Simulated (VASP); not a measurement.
A run of VASP 6.6.1:

File INCAR:

```
  ALGO = Normal
  EDIFF = 1E-6
  ENCUT = 520
  GGA = PE
  ISIF = 2
  ISMEAR = 1
  LASPH = T
  LCHARG = F
  LREAL = Auto
  LWAVE = F
  NBANDS = 106
  NELM = 100
  PREC = Accurate
  SIGMA = 0.1
```

The input KPOINTS:

```
k-points
0
Gamma
  3 3 3
```

POSCAR

```
Ta16F
1.0
    6.6414755500      0.0000000000      0.0000000000
    0.0000000000      6.6414755500      0.0000000000
    0.0000000000      0.0000000000      6.6414755500
Ta F
16 1
Direct
   -0.0035289823     -0.0006959211     -0.0005146072
    0.2502382825      0.2428714616      0.2430624666
   -0.0016489855     -0.0007107544      0.4994794336
    0.2502500232      0.2429056287      0.7558770124
   -0.0016415861      0.4993166640     -0.0005022511
    0.2502404129      0.7557613249      0.2430304163
    0.0505540377      0.4993807960      0.4994111025
    0.2502493672      0.7557235791      0.7559122121
    0.5040156881     -0.0007031705     -0.0005108470
    0.7502455620      0.2406065214      0.2407729267
    0.5021390639     -0.0007219823      0.4994703934
    0.7502426712      0.2406396412      0.7581444258
    0.5021320303      0.4993053264     -0.0004930211
    0.7502415805      0.7580438133      0.2407379466
    0.4499256077      0.4993631555      0.4994047515
    0.7502458231      0.7580025734      0.7581834236
    0.7502367129      0.4987977534      0.5000195308
```

Potentials or basis: VASP PAW PBE potentials, release 64 (Ta_pv, F).

Run with:

```console
$ cat potpaw_PBE.64/Ta_pv/POTCAR potpaw_PBE.64/F/POTCAR > POTCAR
$ mpirun -np 1 vasp_std > vasp.out
```

Hardware: 1 thread of Intel Xeon 8481C (shared host).

Question: Estimate the wall time of this run.

Answer: Wall time 20 min on 1 thread of Intel Xeon 8481C, with other jobs on the host, peak memory 0.52 GiB. Counts: scf iterations 18, k points 14.
